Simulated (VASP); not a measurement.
Set up this calculation in VASP 6.6.1, as the native input.

* Task: single point
* Functional: PBEsol
* Potentials or basis: VASP PAW PBE potentials, release 64 (Zr_sv, H)
* Cutoff: 500 eV
* k mesh: 4 × 4 × 4
* Occupations: fermi-dirac, width 0.1 eV
* Spin: no spin polarisation
* Dipole correction: no
* Further INCAR settings: ALGO = Normal; EDIFF = 1e-06; NBANDS = 16

The structure of ZrH3 lies in POSCAR:

```
ZrH3
1.0
    3.1260380000      0.0000000000      0.0000000000
    0.0000000000      3.1260380000      0.0000000000
    0.0000000000      0.0000000000      3.1260380000
Zr H
1 3
Direct
    0.0000415233      0.0003144127     -0.0001812465
   -0.0021577467      0.4675360723      0.4987627155
    0.4953641613     -0.0145168872      0.5087098249
    0.5030357304      0.5185264876      0.0089302530
```

One way to write it, as run:

INCAR

```
PREC = Accurate
ENCUT = 500
EDIFF = 1E-6
ISMEAR = -1
SIGMA = 0.1
LREAL = False
LASPH = True
NELM = 120
ALGO = Normal
ISIF = 2
LWAVE = False
LCHARG = True
GGA = PS
LELF = True
LVHAR = True
NBANDS = 16
GGA_COMPAT = False
```

KPOINTS

```
Automatic mesh
0
Gamma
  4 4 4
```

Potentials or basis: VASP PAW PBE potentials, release 64 (Zr_sv, H).

Command:

```sh
$ cat potpaw_PBE.64/Zr_sv/POTCAR potpaw_PBE.64/H/POTCAR > POTCAR
$ mpirun -np 1 vasp_std > vasp.out
```

It gave:

```json
{
  "Pressure": "-3.5 GPa",
  "Largest force": "0.202 eV/Å"
}
```

Caveat: the k points lie up to 0.50 Å⁻¹ apart; the PAW data sets were made with another functional, which shifts forces and pressure a little.

It took 21 s on 1 thread of Intel Xeon 8259CL (shared host), peak memory 0.14 GiB.
